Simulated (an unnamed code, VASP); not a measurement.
SiC in VASP and in the unnamed code

The input INCAR:

```
PREC = Accurate
ENCUT = 520
EDIFF = 1E-6
ISMEAR = 0
SIGMA = 0.05
LREAL = Auto
LASPH = T
NELM = 100
ALGO = Normal
ISIF = 2
LWAVE = F
LCHARG = T
GGA = PE
LELF = T
LVHAR = T
NBANDS = 46
```

File KPOINTS:

```
Automatic mesh
0
Gamma
  9 5 3
```

POSCAR

```
SiC
1.0
    1.5458832036     -2.6775482513      0.0000000000
    0.0000000000      0.0000000000     -5.0740211774
   11.0073500296      6.3550965025      0.0000000000
Si C
8 8
Direct
    0.5000000000      0.9954364687      0.7022049810
    0.0000000000      0.9954364687      0.0702204981
    0.5000000000      0.9954364687      0.2808819924
    0.0000000000      0.9954364687      0.4915434867
    0.0000000000      0.4954364687      0.7724254791
    0.5000000000      0.4954364687      0.1404409962
    0.0000000000      0.4954364687      0.3511024905
    0.5000000000      0.4954364687      0.5617639848
    0.5000000000      0.6195635313      0.7022049810
    0.0000000000      0.6195635313      0.0702204981
    0.5000000000      0.6195635313      0.2808819924
    0.0000000000      0.6195635313      0.4915434867
    0.0000000000      0.1195635313      0.7724254791
    0.5000000000      0.1195635313      0.1404409962
    0.0000000000      0.1195635313      0.3511024905
    0.5000000000      0.1195635313      0.5617639848
```

Input for the unnamed code:

```yaml
crystal:
  lattice:
    - [1.5458832036, -2.6775482513, 0.0]
    - [0.0, 0.0, -5.0740211774]
    - [11.0073500296, 6.3550965025, 0.0]
  atoms:
    - { symbol: Si, position: [0.5, 0.9954364687, 0.702204981] }
    - { symbol: Si, position: [0.0, 0.9954364687, 0.0702204981] }
    - { symbol: Si, position: [0.5, 0.9954364687, 0.2808819924] }
    - { symbol: Si, position: [0.0, 0.9954364687, 0.4915434867] }
    - { symbol: Si, position: [0.0, 0.4954364687, 0.7724254791] }
    - { symbol: Si, position: [0.5, 0.4954364687, 0.1404409962] }
    - { symbol: Si, position: [0.0, 0.4954364687, 0.3511024905] }
    - { symbol: Si, position: [0.5, 0.4954364687, 0.5617639848] }
    - { symbol: C, position: [0.5, 0.6195635313, 0.702204981] }
    - { symbol: C, position: [0.0, 0.6195635313, 0.0702204981] }
    - { symbol: C, position: [0.5, 0.6195635313, 0.2808819924] }
    - { symbol: C, position: [0.0, 0.6195635313, 0.4915434867] }
    - { symbol: C, position: [0.0, 0.1195635313, 0.7724254791] }
    - { symbol: C, position: [0.5, 0.1195635313, 0.1404409962] }
    - { symbol: C, position: [0.0, 0.1195635313, 0.3511024905] }
    - { symbol: C, position: [0.5, 0.1195635313, 0.5617639848] }
basis:
  ecutwfc: 420
kpoints:
  mp_grid: { grid: [9, 5, 3] }
hamiltonian:
  xc: pbe
scf:
  occupations: { method: gaussian, width: 0.05 }
output:
  forces: true
  stress: true
  eigenvalues: true
```

Alike in both runs: task single point; functional PBE; k mesh 9 × 5 × 3; occupations gaussian, width 0.05 eV; no spin polarisation.

|  | VASP | unnamed code |
| --- | --- | --- |
| version | VASP 6.6.1 | unnamed code |
| potentials or method | VASP PAW PBE potentials, release 64 (Si, C) | scalar-relativistic, plane waves, PAW |
| plane-wave cutoff (eV) | 520 | 420 |
| valence electrons in the cell | 64 | 64 |

|  | VASP | unnamed code | unnamed code less VASP |
| --- | --- | --- | --- |
| gap on the k mesh at the Fermi level (eV) | 0.42 | 0.43 | +0.009 |
| least direct gap on the mesh (eV) | 0.64 | 0.65 | +0.010 |
| pressure (GPa) | -3.7 | -3.6 | +0.03 |
| traceless stress, the component that is largest in VASP (GPa) | -2.97 | -3.02 | -0.046 |
| rms of the force components (eV/Å) | 0.882 | 0.884 | +0.0027 |

Atom by atom the forces differ by 0.006 eV/Å (rms over components).

How long it took:

|  | VASP | unnamed code |
| --- | --- | --- |
| wall time | not given | 7.7 s |
| run on | 1 core | 2 threads |
| processor | AMD EPYC 9R45 (Zen 5) | Intel Xeon 6975P-C (Granite Rapids) |
| launch command | `mpirun -np 1 vasp_std > vasp.out` | `dft run input.yaml --threads 2 --pin off --max-ram 5120MiB --backend cpu --events-out ev --progress --plain --runs-dir out` |

Each time is that of a single run on a shared host, so it is rough. A time includes anything else that the run computed. The unnamed code was a development build. These times show the scale of the cost.
